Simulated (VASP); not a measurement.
# Br (Cmce) in VASP: a series of runs

Br is run at these levels: PBE+D3(BJ); tasks: single point, relaxation of cell and atoms.

Everything below comes from runs of VASP 6.6.1. Logs are shortened: lines on timing, memory, paths and dates and some standing lists are left out, and cuts for length are marked.

## Step 1: The cell of the first run

It takes space group Cmce (No. 64, orthorhombic). Conventional cell: a = 6.993 Å, b = 4.148 Å, c = 8.578 Å, α = 90.00°, β = 90.00°, γ = 90.00°. Br (site symmetry m) has 3 Br at 2.40 to 3.06 Å within 3.2 Å.

## Step 2: Single point, PBE+D3(BJ)

Input file INCAR:

```
SYSTEM = Br
ALGO     = Normal         ! electronic algorithm
EDIFF    = 1E-6           ! SCF threshold, eV
ENCUT    = 520            ! plane-wave cutoff, eV
GGA      = PE             ! functional
ISIF     = 2              ! what is computed and relaxed
ISMEAR   = 0              ! smearing method
IVDW     = 12             ! dispersion correction
LASPH    = .TRUE.         ! aspherical terms in the spheres
LCHARG   = .TRUE.         ! write CHGCAR
LELF     = .TRUE.         ! ELF
LREAL    = .FALSE.        ! projectors in reciprocal space
LVHAR    = .TRUE.       
LWAVE    = .FALSE.        ! write WAVECAR
NBANDS   = 22             ! bands
NELM     = 100            ! most SCF steps
PREC     = Accurate       ! precision mode
SIGMA    = 0.02           ! smearing width, eV
```

Input file KPOINTS:

```
k-points
0
G
  6 6 4
  0 0 0
```

Input file POSCAR:

```
Br
1.0
    3.4964138306     -2.0739264156      0.0000000000
    3.4964138306      2.0739264156      0.0000000000
    0.0000000000      0.0000000000      8.5779303680
Br
4
Direct
    0.8490486369      0.1509513631      0.1190885894
    0.6509513631      0.3490486369      0.6190885894
    0.1509513631      0.8490486369      0.8809114106
    0.3490486369      0.6509513631      0.3809114106
```

Potentials or basis: VASP PAW PBE potentials, release 64 (Br).

Started as:

```
$ cat potpaw_PBE.64/Br/POTCAR > POTCAR
$ mpirun -np 1 vasp_std > vasp.out
```

OUTCAR:

```text
SYSTEM = Br
   EDIFF = 1E-6
   ENCUT = 520
   GGA = PE
   ISIF = 2
   ISMEAR = 0
   IVDW = 12
   LASPH = .TRUE.
   LREAL = .FALSE.
   NELM = 100
   PREC = Accurate
 IVDW          = 12

 ion  position               nearest neighbor table
   1  0.849  0.151  0.119-   3 2.40
   2  0.651  0.349  0.619-   4 2.40
   3  0.151  0.849  0.881-   1 2.40
   4  0.349  0.651  0.381-   2 2.40

  LATTYP: Found a base centered orthorhombic cell.
 ALAT       =     4.1478528312
 B/A-ratio  =     1.6858909768
 C/A-ratio  =     2.0680411570

  Lattice vectors:

 A1 = (  -3.4964138306,  -2.0739264156,   0.0000000000)
 A2 = (   3.4964138306,  -2.0739264156,   0.0000000000)
 A3 = (   0.0000000000,   0.0000000000,   8.5779303680)

Analysis of symmetry for initial positions (statically):
=====================================================================
 Subroutine PRICEL returns:
 Original cell was already a primitive cell.

 Routine SETGRP: Setting up the symmetry group for a
 base centered orthorhombic supercell.

 Subroutine GETGRP returns: Found  8 space group operations
 (whereof  4 operations were pure point group operations)
 out of a pool of  8 trial point group operations.

The static configuration has the point symmetry C_2h.
 The point group associated with its full space group is D_2h.

Analysis of symmetry for dynamics (positions and initial velocities):
=====================================================================
 Subroutine PRICEL returns:
 Original cell was already a primitive cell.

 Routine SETGRP: Setting up the symmetry group for a
 base centered orthorhombic supercell.

 Subroutine GETGRP returns: Found  8 space group operations
 (whereof  4 operations were pure point group operations)
 out of a pool of  8 trial point group operations.

The dynamic configuration has the point symmetry C_2h.
 The point group associated with its full space group is D_2h.

 Subroutine INISYM returns: Found  8 space group operations
 (whereof  4 operations are pure point group operations),
 and found     1 'primitive' translations

----------------------------------------------------------------------------------------

                                     Primitive cell

  volume of cell :     124.4024

  direct lattice vectors                    reciprocal lattice vectors
     3.496413831 -2.073926416  0.000000000     0.143003667 -0.241088592  0.000000000
     3.496413831  2.073926416  0.000000000     0.143003667  0.241088592  0.000000000
     0.000000000  0.000000000  8.577930368     0.000000000  0.000000000  0.116578237

  length of vectors
     4.065228216  4.065228216  8.577930368     0.280310111  0.280310111  0.116578237

  position of ions in fractional coordinates (direct lattice)
     0.849048637  0.150951363  0.119088589
     0.650951363  0.349048637  0.619088589
     0.150951363  0.849048637  0.880911411
     0.349048637  0.650951363  0.380911411

  ion indices of the primitive-cell ions
   primitive index   ion index
                 1           1
                 2           2
                 3           3
                 4           4

----------------------------------------------------------------------------------------

 KPOINTS: k-points

Automatic generation of k-mesh.
 Grid dimensions read from file:
 generate k-points for:    6    6    4

 Generating k-lattice:

  Cartesian coordinates                     Fractional coordinates (reciprocal lattice)
     0.023833945 -0.040181432  0.000000000     0.166666667  0.000000000  0.000000000
     0.023833945  0.040181432  0.000000000     0.000000000  0.166666667  0.000000000
     0.000000000  0.000000000  0.029144559     0.000000000  0.000000000  0.250000000

  Length of vectors
     0.046718352  0.046718352  0.029144559

  Shift w.r.t. Gamma in fractional coordinates (k-lattice)
     0.000000000  0.000000000  0.000000000

 Subroutine IBZKPT returns following result:
 ===========================================

 Found     39 irreducible k-points:

 Following reciprocal coordinates:
            Coordinates               Weight
  0.000000  0.000000  0.000000      1.000000
  0.166667  0.000000  0.000000      4.000000
  0.333333  0.000000  0.000000      4.000000
  0.500000  0.000000  0.000000      2.000000
  0.166667  0.166667  0.000000      2.000000
  0.333333  0.166667  0.000000      4.000000
[... 16 lines left out ...]
  0.333333  0.333333  0.250000      4.000000
  0.500000  0.333333  0.250000      8.000000
 [... further k-points ...]
   k-points           NKPTS =     39   k-points in BZ     NKDIM =     39   number of bands    NBANDS=     22
   number of dos      NEDOS =    301   number of ions     NIONS =      4
   total plane-waves  NPLWV =  57600
   dimension x,y,z NGX =    30 NGY =   30 NGZ =   64
   dimension x,y,z NGXF=    60 NGYF=   60 NGZF=  128
   ions per type =               4
   NGX,Y,Z   is equivalent  to a cutoff of  12.27, 12.27, 12.40 a.u.
   NGXF,Y,Z  is equivalent  to a cutoff of  24.54, 24.54, 24.81 a.u.
 SYSTEM =  Br
   PREC   = accura    normal or accurate (medium, high low for compatibility)
   ISTART =      0    job   : 0-new  1-cont  2-samecut
   ICHARG =      2    charge: 1-file 2-atom 10-const
   ISPIN  =      1    spin polarized calculation?
   LNONCOLLINEAR =      F non collinear calculations
   LSORBIT =      F    spin-orbit coupling
   LASPH  =      T    aspherical Exc in radial PAW
   ENCUT  =  520.0 eV  38.22 Ry    6.18 a.u.   7.56  7.56 15.95*2*pi/ulx,y,z
   NELM   =    100;   NELMIN=  2; NELMDL= -5     # of ELM steps
   EDIFF  = 0.1E-05   stopping-criterion for ELM
   LREAL  =      F    real-space projection
   EDIFFG = 0.1E-04   stopping-criterion for IOM
   NSW    =      0    number of steps for IOM
   IBRION =     -1    ionic relax: 0-MD 1-quasi-New 2-CG
   NFREE  =      0    steps in history (QN), initial steepest desc. (CG)
   ISIF   =      2    stress and relaxation
   ISYM   =      2    0-nonsym 1-usesym 2-fastsym
   POTIM  = 0.5000    time-step for ionic-motion
   TEBEG  =    0.0;   TEEND  =   0.0 temperature during run
   PSTRESS=    0.0 pullay stress
   NELECT =      28.0000    total number of electrons
   NUPDOWN=      -1.0000    fix difference up-down
   EMIN   =  10.00;   EMAX   =-10.00  energy-range for DOS
   EFERMI =   0.00;   METHOD = LEGACY
   ISMEAR =     0;   SIGMA  =   0.02  broadening in eV -4-tet -1-fermi 0-gaus
   EFERMI_NEDOS =   21; number of points for ismear=-14 and -15
   IALGO  =     38    algorithm
   IMIX   =      4    mixing-type and parameters
     AMIX     =   0.40;   BMIX     =  1.00
     AMIX_MAG =   1.60;   BMIX_MAG =  1.00
  volume/ion in A,a.u.               =      31.10       209.88
  Fermi-wavevector in a.u.,A,eV,Ry     =   0.995829  1.881843 13.492553  0.991675
  Thomas-Fermi vector in A             =   2.127875
   LORBIT       =      0    0 simple, 1 ext, 2 COOP (PROOUT), +10 PAW based schemes
   GGA     = PE    functional components
   LHFCALC =     F    Hartree Fock is set to
   AEXX    =    0.0000 exact exchange contribution
   IVDW    =    12    specifies the selected vdW correction
   LEPSILON=     F    determine dielectric tensor
   LRPA    =     F    only Hartree local field effects (RPA)
 non-spin polarized calculation
 Gauss-broadening in eV      SIGMA  =   0.02
  energy-cutoff  :      520.00
  volume of cell :      124.40
 maximum number of plane-waves:      3380
   NGX = 15   NGY = 15   NGZ = 31

 number of electron      27.9999994 magnetization

 Free energy of the ion-electron system (eV)
  ---------------------------------------------------
  ext. energy  EPLUGINS =         0.00000000
  ---------------------------------------------------
  free energy    TOTEN  =        -6.46421012 eV

  energy without entropy =       -6.46421012  energy(sigma->0) =       -6.46421012

 E-fermi :   0.5015     XC(G=0):  -8.2791

 val. band max:        0.3992986343   @ k =   0.0000   0.0000   0.0000
 cond. band min:       1.7265287848   @ k =   0.5000   0.5000   0.0000
 fundamental gap:      1.3272301505
 Fermi energy:         0.5015049802

 k-point     1 :       0.0000    0.0000    0.0000
  band No.  band energies     occupation
      1     -15.5271      2.00000
      2     -14.8478      2.00000
      3     -13.4020      2.00000
      4     -12.1617      2.00000
      5      -4.7261      2.00000
      6      -3.2024      2.00000
[... 14 lines left out ...]
     21       9.8288      0.00000
     22      10.4797      0.00000

 k-point     2 :       0.1667    0.0000    0.0000
  band No.  band energies     occupation
      1     -15.4263      2.00000
      2     -14.8234      2.00000
      3     -13.3241      2.00000
      4     -12.2604      2.00000
      5      -4.7277      2.00000
      6      -3.5124      2.00000
[... 14 lines left out ...]
     21       9.4751      0.00000
     22       9.8985      0.00000

 k-point     3 :       0.3333    0.0000    0.0000
  band No.  band energies     occupation
      1     -15.1760      2.00000
      2     -14.8086      2.00000
      3     -13.1181      2.00000
      4     -12.5193      2.00000
      5      -4.8004      2.00000
      6      -4.2576      2.00000
[... 14 lines left out ...]
     21       9.7694      0.00000
     22      10.5895      0.00000
[... 476 lines left out ...]
 k-point    23 :       0.3333    0.3333    0.2500
  band No.  band energies     occupation
      1     -15.2901      2.00000
      2     -14.8630      2.00000
      3     -13.0560      2.00000
      4     -12.2824      2.00000
      5      -4.4281      2.00000
      6      -3.6044      2.00000
[... 14 lines left out ...]
     21       9.6162      0.00000
     22      10.0805      0.00000

 k-point    24 :       0.5000    0.3333    0.2500
  band No.  band energies     occupation
      1     -15.1836      2.00000
      2     -14.8162      2.00000
      3     -13.0071      2.00000
      4     -12.3704      2.00000
      5      -4.4806      2.00000
      6      -3.8495      2.00000
[... 14 lines left out ...]
     21       9.9438      0.00000
     22      10.2086      0.00000

 [... further k-points ...]

------------------------ aborting loop because EDIFF is reached ----------------------------------------

 Edisp (eV)   -0.92611

 E8    (eV) :    -0.3668

  FORCE on cell =-STRESS in cart. coord.  units (eV):
  Direction    XX          YY          ZZ          XY          YZ          ZX
  --------------------------------------------------------------------------------------
  -------------------------------------------------------------------------------------
  Total      -0.01614     0.01222     0.03822     0.00000     0.00000     0.00000
  in kB      -0.20783     0.15735     0.49228     0.00000     0.00000     0.00000
  external pressure =        0.15 kB  Pullay stress =        0.00 kB

 VOLUME and BASIS-vectors are now :
 -----------------------------------------------------------------------------
  energy-cutoff  :      520.00
  volume of cell :      124.40
      direct lattice vectors                 reciprocal lattice vectors
     3.496413831 -2.073926416  0.000000000     0.143003667 -0.241088592  0.000000000
     3.496413831  2.073926416  0.000000000     0.143003667  0.241088592  0.000000000
     0.000000000  0.000000000  8.577930368     0.000000000  0.000000000  0.116578237

 POSITION                                       TOTAL-FORCE (eV/Angst)
 -----------------------------------------------------------------------------------
      3.49641     -1.44780      1.02153         0.000000      0.002463      0.007824
      3.49641     -0.62612      5.31050         0.000000     -0.002463      0.007824
      3.49641      1.44780      7.55640         0.000000     -0.002463     -0.007824
      3.49641      0.62612      3.26743         0.000000      0.002463     -0.007824
 -----------------------------------------------------------------------------------
    total drift:                               -0.000000     -0.000000     -0.000000

  FREE ENERGIE OF THE ION-ELECTRON SYSTEM (eV)
  ---------------------------------------------------
  free  energy   TOTEN  =        -7.3903176260 eV

  energy  without entropy=       -7.3903176260  energy(sigma->0) =       -7.39031763
```

Wall time 40 s (1 thread of Intel Xeon 6975P-C (Granite Rapids), shared host); peak memory 0.26 GiB.

Results:

| Quantity | Value |
| --- | --- |
| Free energy | -7.3903 eV |
| Pressure | 0.0 GPa |
| Largest force | 0.008 eV/Å |
| Band gap on the k mesh | 1.33 eV (least direct gap 1.37 eV) |
| Dispersion energy per atom | -0.232 eV |

Forces in eV/Å, atoms in the order of the input:
```
Br   0.000  0.002  0.008
Br   0.000 -0.002  0.008
Br   0.000 -0.002 -0.008
Br   0.000  0.002 -0.008
```

A k mesh can miss the band edges.

## Step 3: Relaxation of cell and atoms, PBE+D3(BJ)

This run uses another cell than the first one, of 30.85 Å³/atom.

Input file INCAR:

```
SYSTEM = Br
ALGO = Normal
EDIFF = 1E-7
EDIFFG = -0.02
ENCUT = 600
GGA = PE
IBRION = 2
ISIF = 3
ISMEAR = 0
IVDW = 12
LASPH = .True.
LCHARG = .False.
LREAL = .False.
LWAVE = .False.
NELM = 80
NSW = 90
PREC = Accurate
SIGMA = 0.02
```

Input file KPOINTS:

```
k-points
0
Gamma
  6 6 4
  0 0 0
```

Input file POSCAR:

```
Br
1.0
    3.4568327777     -2.1102633594      0.0000000000
    3.4568327777      2.1102633594      0.0000000000
    0.0000000000      0.0000000000      8.4582117620
Br
4
Direct
    0.8443000268      0.1556999732      0.1187085457
    0.6556999732      0.3443000268      0.6187085457
    0.1556999732      0.8443000268      0.8812914543
    0.3443000268      0.6556999732      0.3812914543
```

Potentials or basis: VASP PAW PBE potentials, release 64 (Br).

Started as:

```
$ cat potpaw_PBE.64/Br/POTCAR > POTCAR
$ mpirun -np 1 vasp_std > vasp.out
```

OUTCAR:

```text
SYSTEM = Br
   EDIFF = 1E-7
   EDIFFG = -0.02
   ENCUT = 600
   GGA = PE
   IBRION = 2
   ISIF = 3
   ISMEAR = 0
   IVDW = 12
   LASPH = .True.
   LREAL = .False.
   NELM = 80
   NSW = 90
   PREC = Accurate
 IVDW          = 12

 ion  position               nearest neighbor table
   1  0.844  0.156  0.119-   3 2.40
   2  0.656  0.344  0.619-   4 2.40
   3  0.156  0.844  0.881-   1 2.40
   4  0.344  0.656  0.381-   2 2.40

  LATTYP: Found a base centered orthorhombic cell.
 ALAT       =     4.2205267188
 B/A-ratio  =     1.6381049134
 C/A-ratio  =     2.0040654462

  Lattice vectors:

 A1 = (  -3.4568327777,  -2.1102633594,   0.0000000000)
 A2 = (   3.4568327777,  -2.1102633594,   0.0000000000)
 A3 = (   0.0000000000,   0.0000000000,   8.4582117620)

Analysis of symmetry for initial positions (statically):
[... 390 lines left out ...]
--------------------------------------- Ionic step       11  -------------------------------------------

 number of electron      28.0000003 magnetization

 Free energy of the ion-electron system (eV)
  ---------------------------------------------------
  ext. energy  EPLUGINS =         0.00000000
  ---------------------------------------------------
  free energy    TOTEN  =        -6.46659940 eV

  energy without entropy =       -6.46659940  energy(sigma->0) =       -6.46659940

 E-fermi :   0.4979     XC(G=0):  -8.2692

 val. band max:        0.3813034867   @ k =   0.0000   0.0000   0.0000
 cond. band min:       1.7102745682   @ k =   0.5000   0.5000   0.0000
 fundamental gap:      1.3289710816
 Fermi energy:         0.4979097529

 k-point     1 :       0.0000    0.0000    0.0000
  band No.  band energies     occupation
      1     -15.5342      2.00000
      2     -14.8486      2.00000
      3     -13.4217      2.00000
      4     -12.1756      2.00000
      5      -4.7318      2.00000
      6      -3.2165      2.00000
[... 481 lines left out ...]
      5      -4.4904      2.00000
      6      -3.8626      2.00000
[... 10 lines left out ...]
     17       8.0555      0.00000
     18       8.7668      0.00000

 [... further k-points ...]

------------------------ aborting loop because EDIFF is reached ----------------------------------------

 Edisp (eV)   -0.92381

 E8    (eV) :    -0.3658
[... 27 lines left out ...]
  FREE ENERGIE OF THE ION-ELECTRON SYSTEM (eV)
  ---------------------------------------------------
  free  energy   TOTEN  =        -7.3904114348 eV

  energy  without entropy=       -7.3904114348  energy(sigma->0) =       -7.39041143

 reached required accuracy - stopping structural energy minimisation
```

CONTCAR:

```text
Br
   1.00000000000000
     3.5027018054534129   -2.0763236244967591    0.0000000000000000
     3.5027018054534129    2.0763236244967591   -0.0000000000000000
     0.0000000000000000   -0.0000000000000000    8.5693216705721333
  Br
     4
Direct
     0.8491233918001515    0.1508766081998485    0.1193278692843901
     0.6508766081998485    0.3491233918001515    0.6193278692843900
     0.1508766081998485    0.8491233918001515    0.8806721307156100
     0.3491233918001515    0.6508766081998485    0.3806721307156099

  0.00000000E+00  0.00000000E+00  0.00000000E+00
  0.00000000E+00  0.00000000E+00  0.00000000E+00
  0.00000000E+00  0.00000000E+00  0.00000000E+00
  0.00000000E+00  0.00000000E+00  0.00000000E+00
```

Run time: 4.5 min. Hardware: 1 thread of Intel Xeon 6975P-C (Granite Rapids), shared host; peak memory 0.32 GiB.

Results:

```
Free energy                           : -7.3904 eV
Relaxed volume                        : 31.16 Å³/atom
Relaxed cell                          : a = 4.072 Å, b = 4.072 Å, c = 8.569 Å, α = 90.00°, β = 90.00°, γ = 61.32°
Space group after relaxing (to 0.1 Å) : Cmce (No. 64)
Energy gained by relaxing             : 0.8 meV/atom
Ionic steps                           : 11
Pressure after relaxing               : 0.0 GPa
Largest force after relaxing          : 0.013 eV/Å
Band gap on the k mesh                : 1.33 eV (least direct gap 1.37 eV)
Dispersion energy per atom            : -0.231 eV
```

Forces in eV/Å, atoms in the order of the input:
```
Br   0.000 -0.001 -0.013
Br   0.000  0.001 -0.013
Br   0.000  0.001  0.013
Br   0.000 -0.001  0.013
```

The path:
```
step  energy change (eV)  largest force (eV/Å)  pressure (GPa)  volume (Å³)
   1              0.0000                0.0419           -0.03       123.40
   2             -0.0005                0.0309            0.08       123.28
   3             -0.0006                0.0369            0.16       123.20
   4             -0.0009                0.0316            0.14       123.29
   5             -0.0017                0.0162            0.10       123.54
   6             -0.0026                0.0233            0.01       124.05
   7             -0.0017                0.0949           -0.16       125.05
   8             -0.0027                0.0410           -0.03       124.30
   9             -0.0030                0.0242            0.01       124.36
  10             -0.0031                0.0128            0.05       124.42
  11             -0.0032                0.0128           -0.02       124.64
```

Final structure:
```cif
data_structure
_symmetry_space_group_name_H-M 'P 1'
_symmetry_Int_Tables_number 1
_cell_length_a 4.0719
_cell_length_b 4.0719
_cell_length_c 8.5693
_cell_angle_alpha 90.000
_cell_angle_beta 90.000
_cell_angle_gamma 61.317
_cell_volume 124.64
loop_
_atom_site_label
_atom_site_type_symbol
_atom_site_fract_x
_atom_site_fract_y
_atom_site_fract_z
_atom_site_occupancy
Br1 Br 0.84912 0.15088 0.11933 1
Br2 Br 0.65088 0.34912 0.61933 1
Br3 Br 0.15088 0.84912 0.88067 1
Br4 Br 0.34912 0.65088 0.38067 1
```
